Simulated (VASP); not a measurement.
# TiGa2S4 (P3m1) in VASP: single point with PBE

Aim: the single point of TiGa2S4 with PBE.

All numbers are computed with VASP 6.6.1; they aren't measurements. Logs are shortened: lines on timing, memory, paths and dates and some standing lists are left out, and cuts for length are marked.

**1. The cell of the first run**

It takes space group P3m1 (No. 156, trigonal). The conventional cell has a = 3.538 Å, b = 3.538 Å, c = 15.773 Å, α = 90.00°, β = 90.00°, γ = 120.00°. Within 3.2 Å of Ti (site symmetry 3m) lie 6 S at 2.46 Å. Within 3.1 Å of Ga (site symmetry 3m) lie 3 S at 2.33 Å and 1 Ga at 2.47 Å. Ga (site symmetry 3m) has 3 S at 2.33 Å and 1 Ga at 2.47 Å within 3.1 Å. S (site symmetry 3m) has 3 Ga at 2.33 Å within 3.1 Å. Within 3.1 Å of S (site symmetry 3m) lie 3 Ga at 2.33 Å. S (site symmetry 3m) has 3 Ti at 2.46 Å within 3.2 Å. Within 3.2 Å of S (site symmetry 3m) lie 3 Ti at 2.46 Å.

**2. Single point, PBE**

Input file INCAR:

```
  PREC = Accurate
  ENCUT = 520
  EDIFF = 1E-6
  ISMEAR = 0
  SIGMA = 0.01
  LREAL = F
  LASPH = T
  NELM = 80
  ALGO = Normal
  ISIF = 2
  LWAVE = F
  LCHARG = F
  GGA = PE
  NBANDS = 40
```

Input file KPOINTS:

```
Automatic mesh
0
Gamma
  12 12 4
```

Input file POSCAR:

```
TiGa2S4
1.0
    3.5379113886      0.0000000000      0.0000000000
   -1.7689556943      3.0639211389      0.0000000000
    0.0000000000      0.0000000000     15.7728219406
Ti Ga S
1 2 4
Direct
    0.0000000000      0.0000000000      1.0005126076
    0.3333333333      0.6666666667      0.4213809203
    0.3333333333      0.6666666667      0.5778538021
    0.0000000000      0.0000000000      0.3500008585
    0.0000000000      0.0000000000      0.6492344222
    0.6666666667      0.3333333333      0.9138388507
    0.3333333333      0.6666666667      0.0871785386
```

Potentials or basis: VASP PAW PBE potentials, release 64 (Ti_sv, Ga_d, S).

Run with:

```sh
$ cat potpaw_PBE.64/Ti_sv/POTCAR potpaw_PBE.64/Ga_d/POTCAR potpaw_PBE.64/S/POTCAR > POTCAR
$ mpirun -np 1 vasp_std > vasp.out
```

OUTCAR:

```text
PREC = Accurate
   ENCUT = 520
   EDIFF = 1E-6
   ISMEAR = 0
   LREAL = F
   LASPH = T
   NELM = 80
   ISIF = 2
   GGA = PE

 ion  position               nearest neighbor table
   1  0.000  0.000  0.001-   7 2.46   7 2.46   7 2.46   6 2.46   6 2.46   6 2.46
   2  0.333  0.667  0.421-   4 2.33   4 2.33   4 2.33   3 2.47
   3  0.333  0.667  0.578-   5 2.33   5 2.33   5 2.33   2 2.47
   4  0.000  0.000  0.350-   2 2.33   2 2.33   2 2.33
   5  0.000  0.000  0.649-   3 2.33   3 2.33   3 2.33
   6  0.667  0.333  0.914-   1 2.46   1 2.46   1 2.46
   7  0.333  0.667  0.087-   1 2.46   1 2.46   1 2.46

  LATTYP: Found a hexagonal cell.
 ALAT       =     3.5379113886
 C/A-ratio  =     4.4582297882

  Lattice vectors:

 A1 = (   3.5379113886,   0.0000000000,   0.0000000000)
 A2 = (  -1.7689556943,   3.0639211389,   0.0000000000)
 A3 = (   0.0000000000,   0.0000000000,  15.7728219406)

Analysis of symmetry for initial positions (statically):
=====================================================================
 Subroutine PRICEL returns:
 Original cell was already a primitive cell.

 Routine SETGRP: Setting up the symmetry group for a
 hexagonal supercell.

 Subroutine GETGRP returns: Found  6 space group operations
 (whereof  6 operations were pure point group operations)
 out of a pool of 24 trial point group operations.

The static configuration has the point symmetry C_3v.

Analysis of symmetry for dynamics (positions and initial velocities):
=====================================================================
 Subroutine PRICEL returns:
 Original cell was already a primitive cell.

 Routine SETGRP: Setting up the symmetry group for a
 hexagonal supercell.

 Subroutine GETGRP returns: Found  6 space group operations
 (whereof  6 operations were pure point group operations)
 out of a pool of 24 trial point group operations.

The dynamic configuration has the point symmetry C_3v.

 Subroutine INISYM returns: Found  6 space group operations
 (whereof  6 operations are pure point group operations),
 and found     1 'primitive' translations

----------------------------------------------------------------------------------------

                                     Primitive cell

  volume of cell :     170.9755

  direct lattice vectors                    reciprocal lattice vectors
     3.537911389  0.000000000  0.000000000     0.282652642  0.163189579  0.000000000
    -1.768955694  3.063921139  0.000000000     0.000000000  0.326379158  0.000000000
     0.000000000  0.000000000 15.772821941     0.000000000  0.000000000  0.063400196

  length of vectors
     3.537911389  3.537911389 15.772821941     0.326379158  0.326379158  0.063400196

  position of ions in fractional coordinates (direct lattice)
     0.000000000  0.000000000  0.000512608
     0.333333333  0.666666667  0.421380920
     0.333333333  0.666666667  0.577853802
     0.000000000  0.000000000  0.350000859
     0.000000000  0.000000000  0.649234422
     0.666666667  0.333333333  0.913838851
     0.333333333  0.666666667  0.087178539

  ion indices of the primitive-cell ions
   primitive index   ion index
                 1           1
                 2           2
                 3           3
                 4           4
                 5           5
                 6           6
                 7           7

----------------------------------------------------------------------------------------

 KPOINTS: Automatic mesh

Automatic generation of k-mesh.
 Grid dimensions read from file:
 generate k-points for:   12   12    4

 Generating k-lattice:

  Cartesian coordinates                     Fractional coordinates (reciprocal lattice)
     0.023554387  0.013599132  0.000000000     0.083333333  0.000000000  0.000000000
     0.000000000  0.027198263  0.000000000     0.000000000  0.083333333  0.000000000
     0.000000000  0.000000000  0.015850049     0.000000000  0.000000000  0.250000000

  Length of vectors
     0.027198263  0.027198263  0.015850049

  Shift w.r.t. Gamma in fractional coordinates (k-lattice)
     0.000000000  0.000000000  0.000000000

 Subroutine IBZKPT returns following result:
 ===========================================

 Found     69 irreducible k-points:

 Following reciprocal coordinates:
            Coordinates               Weight
  0.000000  0.000000  0.000000      1.000000
  0.083333  0.000000  0.000000      6.000000
  0.166667  0.000000  0.000000      6.000000
  0.250000  0.000000  0.000000      6.000000
  0.333333  0.000000  0.000000      6.000000
  0.416667  0.000000  0.000000      6.000000
[... 16 lines left out ...]
  0.166667  0.000000  0.250000      6.000000
  0.000000  0.166667  0.250000      6.000000
 [... further k-points ...]
   k-points           NKPTS =     69   k-points in BZ     NKDIM =     69   number of bands    NBANDS=     40
   number of dos      NEDOS =    301   number of ions     NIONS =      7
   total plane-waves  NPLWV =  94080
   dimension x,y,z NGX =    28 NGY =   28 NGZ =  120
   dimension x,y,z NGXF=    56 NGYF=   56 NGZF=  240
   ions per type =               1   2   4
   NGX,Y,Z   is equivalent  to a cutoff of  13.16, 13.16, 12.65 a.u.
   NGXF,Y,Z  is equivalent  to a cutoff of  26.31, 26.31, 25.30 a.u.
 SYSTEM =  unknown system
   PREC   = accura    normal or accurate (medium, high low for compatibility)
   ISTART =      0    job   : 0-new  1-cont  2-samecut
   ICHARG =      2    charge: 1-file 2-atom 10-const
   ISPIN  =      1    spin polarized calculation?
   LNONCOLLINEAR =      F non collinear calculations
   LSORBIT =      F    spin-orbit coupling
   LASPH  =      T    aspherical Exc in radial PAW
   ENCUT  =  520.0 eV  38.22 Ry    6.18 a.u.   6.58  6.58 29.33*2*pi/ulx,y,z
   NELM   =     80;   NELMIN=  2; NELMDL= -5     # of ELM steps
   EDIFF  = 0.1E-05   stopping-criterion for ELM
   LREAL  =      F    real-space projection
   EDIFFG = 0.1E-04   stopping-criterion for IOM
   NSW    =      0    number of steps for IOM
   IBRION =     -1    ionic relax: 0-MD 1-quasi-New 2-CG
   NFREE  =      0    steps in history (QN), initial steepest desc. (CG)
   ISIF   =      2    stress and relaxation
   ISYM   =      2    0-nonsym 1-usesym 2-fastsym
   POTIM  = 0.5000    time-step for ionic-motion
   TEBEG  =    0.0;   TEEND  =   0.0 temperature during run
   PSTRESS=    0.0 pullay stress
   NELECT =      62.0000    total number of electrons
   NUPDOWN=      -1.0000    fix difference up-down
   EMIN   =  10.00;   EMAX   =-10.00  energy-range for DOS
   EFERMI =   0.00;   METHOD = LEGACY
   ISMEAR =     0;   SIGMA  =   0.01  broadening in eV -4-tet -1-fermi 0-gaus
   EFERMI_NEDOS =   21; number of points for ismear=-14 and -15
   IALGO  =     38    algorithm
   IMIX   =      4    mixing-type and parameters
     AMIX     =   0.40;   BMIX     =  1.00
     AMIX_MAG =   1.60;   BMIX_MAG =  1.00
  volume/ion in A,a.u.               =      24.43       164.83
  Fermi-wavevector in a.u.,A,eV,Ry     =   1.167421  2.206105 18.542989  1.362871
  Thomas-Fermi vector in A             =   2.303921
   LORBIT       =      0    0 simple, 1 ext, 2 COOP (PROOUT), +10 PAW based schemes
   GGA     = PE    functional components
   LHFCALC =     F    Hartree Fock is set to
   AEXX    =    0.0000 exact exchange contribution
   IVDW    =     0    specifies the selected vdW correction
   LEPSILON=     F    determine dielectric tensor
   LRPA    =     F    only Hartree local field effects (RPA)
 non-spin polarized calculation
 Gauss-broadening in eV      SIGMA  =   0.01
  energy-cutoff  :      520.00
  volume of cell :      170.98
 maximum number of plane-waves:      4667
 NGX is ok and might be reduce to    28

 number of electron      62.0000005 magnetization

 Free energy of the ion-electron system (eV)
  ---------------------------------------------------
  ext. energy  EPLUGINS =         0.00000000
  ---------------------------------------------------
  free energy    TOTEN  =       -36.51715891 eV

  energy without entropy =      -36.51715891  energy(sigma->0) =      -36.51715891

 E-fermi :   2.5844     XC(G=0):  -8.6527

 val. band max:        2.4811295820   @ k =   0.0000   0.0000   0.5000
 cond. band min:       2.8960574799   @ k =   0.5000   0.0000   0.0000
 fundamental gap:      0.4149278980
 Fermi energy:         2.5843793070

 k-point     1 :       0.0000    0.0000    0.0000
  band No.  band energies     occupation
      1     -55.2207      2.00000
      2     -31.4373      2.00000
      3     -31.3873      2.00000
      4     -31.3873      2.00000
      5     -11.8970      2.00000
      6     -11.7805      2.00000
[... 32 lines left out ...]
     39       7.9717      0.00000
     40       7.9717      0.00000

 k-point     2 :       0.0833    0.0000    0.0000
  band No.  band energies     occupation
      1     -55.2202      2.00000
      2     -31.4363      2.00000
      3     -31.3932      2.00000
      4     -31.3887      2.00000
      5     -11.9058      2.00000
      6     -11.8016      2.00000
[... 32 lines left out ...]
     39       7.6169      0.00000
     40       8.1017      0.00000

 k-point     3 :       0.1667    0.0000    0.0000
  band No.  band energies     occupation
      1     -55.2189      2.00000
      2     -31.4333      2.00000
      3     -31.4090      2.00000
      4     -31.3923      2.00000
      5     -11.9409      2.00000
      6     -11.8552      2.00000
[... 32 lines left out ...]
     39       7.9027      0.00000
     40       8.2557      0.00000

 k-point     4 :       0.2500    0.0000    0.0000
  band No.  band energies     occupation
      1     -55.2172      2.00000
      2     -31.4315      2.00000
      3     -31.4284      2.00000
      4     -31.3973      2.00000
      5     -11.9919      2.00000
      6     -11.9190      2.00000
[... 32 lines left out ...]
     39       7.8611      0.00000
     40       8.0661      0.00000
[... 772 lines left out ...]
     39       7.6222      0.00000
     40       8.1017      0.00000

 k-point    23 :       0.1667    0.0000    0.2500
  band No.  band energies     occupation
      1     -55.2189      2.00000
      2     -31.4333      2.00000
      3     -31.4090      2.00000
      4     -31.3923      2.00000
      5     -11.9409      2.00000
      6     -11.8552      2.00000
[... 32 lines left out ...]
     39       7.9055      0.00000
     40       8.2442      0.00000

 k-point    24 :       0.0000    0.1667    0.2500
  band No.  band energies     occupation
      1     -55.2189      2.00000
      2     -31.4333      2.00000
      3     -31.4090      2.00000
      4     -31.3923      2.00000
      5     -11.9409      2.00000
      6     -11.8552      2.00000
[... 32 lines left out ...]
     39       7.9081      0.00000
     40       8.2341      0.00000

 [... further k-points ...]

------------------------ aborting loop because EDIFF is reached ----------------------------------------

  FORCE on cell =-STRESS in cart. coord.  units (eV):
  Direction    XX          YY          ZZ          XY          YZ          ZX
  --------------------------------------------------------------------------------------
  -------------------------------------------------------------------------------------
  Total       -0.0547323     -0.0547323      0.0023267     -0.0000000      0.0000000     -0.0000000
  in kB       -0.5128855     -0.5128855      0.0218030     -0.0000000      0.0000000     -0.0000000
  external PRESSURE =      -0.3346560 kB  Pullay stress =       0.0000000 kB

 VOLUME and BASIS-vectors are now :
 -----------------------------------------------------------------------------
  energy-cutoff  :      520.00
  volume of cell :      170.98
      direct lattice vectors                 reciprocal lattice vectors
     3.537911389  0.000000000  0.000000000     0.282652642  0.163189579  0.000000000
    -1.768955694  3.063921139  0.000000000     0.000000000  0.326379158  0.000000000
     0.000000000  0.000000000 15.772821941     0.000000000  0.000000000  0.063400196

 POSITION                                       TOTAL-FORCE (eV/Angst)
 -----------------------------------------------------------------------------------
      0.00000      0.00000      0.00809         0.000000     -0.000000      0.000166
     -0.00000      2.04261      6.64637        -0.000000      0.000000      0.000844
     -0.00000      2.04261      9.11439         0.000000     -0.000000     -0.001094
      0.00000      0.00000      5.52050         0.000000     -0.000000     -0.005031
      0.00000      0.00000     10.24026        -0.000000     -0.000000      0.005065
      1.76896      1.02131     14.41382         0.000000     -0.000000     -0.008225
     -0.00000      2.04261      1.37505         0.000000     -0.000000      0.008274
 -----------------------------------------------------------------------------------
    total drift:                               -0.000004      0.000002      0.000234

  FREE ENERGIE OF THE ION-ELECTRON SYSTEM (eV)
  ---------------------------------------------------
  free  energy   TOTEN  =       -36.5171589135 eV

  energy  without entropy=      -36.5171589135  energy(sigma->0) =      -36.51715891
```

Run time: 17 min. Hardware: 1 thread of Intel Xeon Platinum 8259CL at 2.50GHz (Skylake/Cascade Lake), shared host; peak memory 0.57 GiB.

What came out:

```
Free energy            : -36.5172 eV
Pressure               : 0.0 GPa
Largest force          : 0.008 eV/Å
Band gap on the k mesh : 0.41 eV (least direct gap 0.54 eV)
```

Forces in eV/Å, atoms in the order of the input:
```
Ti   0.000  0.000  0.000
Ga   0.000  0.000  0.001
Ga   0.000  0.000 -0.001
S    0.000  0.000 -0.005
S    0.000  0.000  0.005
S    0.000  0.000 -0.008
S    0.000  0.000  0.008
```

Caveat: this functional lacks dispersion, which binds layers or chains, so the pressure and a relaxed spacing across them are unreliable. A k mesh can miss the band edges.
